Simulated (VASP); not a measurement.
# Ga (Pm-3m) in VASP: single point with PBE

Aim: the single point of Ga with PBE.

Everything below comes from runs of VASP 6.6.1. Logs are shortened: lines on timing, memory, paths and dates and some standing lists are left out, and cuts for length are marked.

## Step 1: The cell of the first run

Symmetry: Pm-3m, No. 221, cubic system. Conventional cell: a = 2.718 Å, b = 2.718 Å, c = 2.718 Å, α = 90.00°, β = 90.00°, γ = 90.00°. Within 3.6 Å of Ga (site symmetry m-3m) lie 6 Ga at 2.72 Å.

This isn't the form of Ga at room conditions, which is orthorhombic.

## Step 2: Single point, PBE

File INCAR:

```
ALGO = Normal
EDIFF = 1E-6
ENCUT = 500
GGA = PE
GGA_COMPAT = False
ISIF = 2
ISMEAR = -1
LASPH = True
LCHARG = True
LELF = True
LREAL = False
LVHAR = True
LWAVE = False
NBANDS = 12
NELM = 120
PREC = Accurate
SIGMA = 0.08
```

File KPOINTS:

```
k-points
0
Gamma
  16 16 16
```

File POSCAR:

```
Ga
1.0
    2.7175498444      0.0000000000      0.0000000000
    0.0000000000      2.7175498444      0.0000000000
    0.0000000000      0.0000000000      2.7175498444
Ga
1
Direct
    0.0000000000      0.0000000000      0.0000000000
```

Potentials or basis: VASP PAW PBE potentials, release 64 (Ga_d).

The run is started by

```sh
cat potpaw_PBE.64/Ga_d/POTCAR > POTCAR
mpirun -np 1 vasp_std > vasp.out
```

OUTCAR:

```text
EDIFF = 1E-6
   ENCUT = 500
   GGA = PE
   ISIF = 2
   ISMEAR = -1
   LASPH = True
   LREAL = False
   NELM = 120
   PREC = Accurate

 ion  position               nearest neighbor table
   1  0.000  0.000  0.000-

  LATTYP: Found a simple cubic cell.
 ALAT       =     2.7175498444

  Lattice vectors:

 A1 = (   2.7175498444,   0.0000000000,   0.0000000000)
 A2 = (   0.0000000000,   2.7175498444,   0.0000000000)
 A3 = (   0.0000000000,   0.0000000000,   2.7175498444)

Analysis of symmetry for initial positions (statically):
=====================================================================
 Subroutine PRICEL returns:
 Original cell was already a primitive cell.

 Routine SETGRP: Setting up the symmetry group for a
 simple cubic supercell.

 Subroutine GETGRP returns: Found 48 space group operations
 (whereof 48 operations were pure point group operations)
 out of a pool of 48 trial point group operations.

The static configuration has the point symmetry O_h .

Analysis of symmetry for dynamics (positions and initial velocities):
=====================================================================
 Subroutine PRICEL returns:
 Original cell was already a primitive cell.

 Routine SETGRP: Setting up the symmetry group for a
 simple cubic supercell.

 Subroutine GETGRP returns: Found 48 space group operations
 (whereof 48 operations were pure point group operations)
 out of a pool of 48 trial point group operations.

The dynamic configuration has the point symmetry O_h .

 Subroutine INISYM returns: Found 48 space group operations
 (whereof 48 operations are pure point group operations),
 and found     1 'primitive' translations

----------------------------------------------------------------------------------------

                                     Primitive cell

  volume of cell :      20.0693

  direct lattice vectors                    reciprocal lattice vectors
     2.717549844  0.000000000  0.000000000     0.367978531  0.000000000  0.000000000
     0.000000000  2.717549844  0.000000000     0.000000000  0.367978531  0.000000000
     0.000000000  0.000000000  2.717549844     0.000000000  0.000000000  0.367978531

  length of vectors
     2.717549844  2.717549844  2.717549844     0.367978531  0.367978531  0.367978531

  position of ions in fractional coordinates (direct lattice)
     0.000000000  0.000000000  0.000000000

  ion indices of the primitive-cell ions
   primitive index   ion index
                 1           1

----------------------------------------------------------------------------------------
[... 75 lines left out ...]
   NFREE  =      0    steps in history (QN), initial steepest desc. (CG)
   ISIF   =      2    stress and relaxation
   ISYM   =      2    0-nonsym 1-usesym 2-fastsym
   POTIM  = 0.5000    time-step for ionic-motion
   TEBEG  =    0.0;   TEEND  =   0.0 temperature during run
   PSTRESS=    0.0 pullay stress
   NELECT =      13.0000    total number of electrons
   NUPDOWN=      -1.0000    fix difference up-down
   EMIN   =  10.00;   EMAX   =-10.00  energy-range for DOS
   EFERMI =   0.00;   METHOD = LEGACY
   ISMEAR =    -1;   SIGMA  =   0.08  broadening in eV -4-tet -1-fermi 0-gaus
   EFERMI_NEDOS =   21; number of points for ismear=-14 and -15
   IALGO  =     38    algorithm
   IMIX   =      4    mixing-type and parameters
     AMIX     =   0.40;   BMIX     =  1.00
     AMIX_MAG =   1.60;   BMIX_MAG =  1.00
  volume/ion in A,a.u.               =      20.07       135.43
  Fermi-wavevector in a.u.,A,eV,Ry     =   1.416484  2.676767 27.299107  2.006428
  Thomas-Fermi vector in A             =   2.537814
   LORBIT       =      0    0 simple, 1 ext, 2 COOP (PROOUT), +10 PAW based schemes
   GGA     = PE    functional components
   LHFCALC =     F    Hartree Fock is set to
   AEXX    =    0.0000 exact exchange contribution
   IVDW    =     0    specifies the selected vdW correction
   LEPSILON=     F    determine dielectric tensor
   LRPA    =     F    only Hartree local field effects (RPA)
 non-spin polarized calculation
  energy-cutoff  :      500.00
  volume of cell :       20.07
 maximum number of plane-waves:       536
 NGX is ok and might be reduce to    20
   NGX =  9   NGY =  9   NGZ =  9

 number of electron      13.0000027 magnetization

 Free energy of the ion-electron system (eV)
  ---------------------------------------------------
  ext. energy  EPLUGINS =         0.00000000
  ---------------------------------------------------
  free energy    TOTEN  =        -2.82889687 eV

  energy without entropy =       -2.81919534  energy(sigma->0) =       -2.82404610

 E-fermi :   4.7605     XC(G=0): -10.6317

 val. band max:        4.6820230179   @ k =   0.3750   0.2500   0.1875
 cond. band min:       4.7681194363   @ k =   0.3125   0.1250   0.0000
 fundamental gap:      0.0860964184
 Fermi energy:         4.7605322048

 k-point     1 :       0.0000    0.0000    0.0000
  band No.  band energies     occupation
      1     -10.3640      2.00000
      2     -10.3640      2.00000
      3      -9.8519      2.00000
      4      -9.8519      2.00000
      5      -9.8519      2.00000
      6      -5.8042      2.00000
      7      13.6945      0.00000
      8      13.6945      0.00000
      9      13.6945      0.00000
     10      16.6251      0.00000
     11      16.6251      0.00000
     12      19.0782      0.00000
[... 331 lines left out ...]
 k-point    24 :       0.5000    0.1250    0.0000
  band No.  band energies     occupation
      1     -10.2886      2.00000
      2     -10.0300      2.00000
      3     -10.0082      2.00000
      4      -9.9891      2.00000
      5      -9.8595      2.00000
      6      -1.1586      2.00000
      7       0.9833      2.00000
      8      14.0697      0.00000
      9      17.4183      0.00000
     10      17.4522      0.00000
     11      21.9450      0.00000
     12      22.0086      0.00000

 [... further k-points ...]
[... 5 lines left out ...]
  --------------------------------------------------------------------------------------
  -------------------------------------------------------------------------------------
  Total        0.0059615      0.0059615      0.0059615     -0.0000000     -0.0000000      0.0000000
  in kB        0.4759214      0.4759214      0.4759214     -0.0000000     -0.0000000      0.0000000
  external PRESSURE =       0.4759214 kB  Pullay stress =       0.0000000 kB

 VOLUME and BASIS-vectors are now :
 -----------------------------------------------------------------------------
  energy-cutoff  :      500.00
  volume of cell :       20.07
      direct lattice vectors                 reciprocal lattice vectors
     2.717549844  0.000000000  0.000000000     0.367978531  0.000000000  0.000000000
     0.000000000  2.717549844  0.000000000     0.000000000  0.367978531  0.000000000
     0.000000000  0.000000000  2.717549844     0.000000000  0.000000000  0.367978531

 POSITION                                       TOTAL-FORCE (eV/Angst)
 -----------------------------------------------------------------------------------
      0.00000      0.00000      0.00000         0.000000      0.000000      0.000000
 -----------------------------------------------------------------------------------
    total drift:                                0.000000      0.000000      0.000000

  FREE ENERGIE OF THE ION-ELECTRON SYSTEM (eV)
  ---------------------------------------------------
  free  energy   TOTEN  =        -2.8288968697 eV

  energy  without entropy=       -2.8191953385  energy(sigma->0) =       -2.82404610
```

OSZICAR:

```text
N       E                     dE             d eps       ncg     rms          rms(c)
DAV:   1     0.465574058317E+02    0.46557E+02   -0.66173E+03  4192   0.179E+03
DAV:   2    -0.341195202055E+00   -0.46899E+02   -0.45123E+02  4164   0.271E+02
DAV:   3    -0.282707893687E+01   -0.24859E+01   -0.24807E+01  4576   0.488E+01
DAV:   4    -0.284981979287E+01   -0.22741E-01   -0.22738E-01  4460   0.501E+00
DAV:   5    -0.285008299441E+01   -0.26320E-03   -0.26320E-03  4652   0.520E-01    0.902E-01
DAV:   6    -0.283136239594E+01    0.18721E-01   -0.39589E-02  4840   0.384E+00    0.449E-01
DAV:   7    -0.282908073759E+01    0.22817E-02   -0.66798E-03  5444   0.130E+00    0.134E-01
DAV:   8    -0.282888952247E+01    0.19122E-03   -0.68902E-04  4532   0.419E-01    0.144E-02
DAV:   9    -0.282889654579E+01   -0.70233E-05   -0.11507E-05  4640   0.349E-02    0.337E-03
DAV:  10    -0.282889686969E+01   -0.32390E-06   -0.45692E-07  3176   0.100E-02
   1 F= -.28288969E+01 E0= -.28240461E+01  d E =-.970153E-02
```

Wall time 29 s (1 thread of Intel Xeon (Emerald Rapids), shared host); peak memory 0.15 GiB.

What came out:

```yaml
Free_energy: -2.8289 eV
Pressure: 0.0 GPa
Band_gap_on_the_k_mesh: zero (an odd number of electrons rules out a gap without spin polarisation)
```

The gap in the log of VASP goes by the Fermi energy; the results here count the filled bands.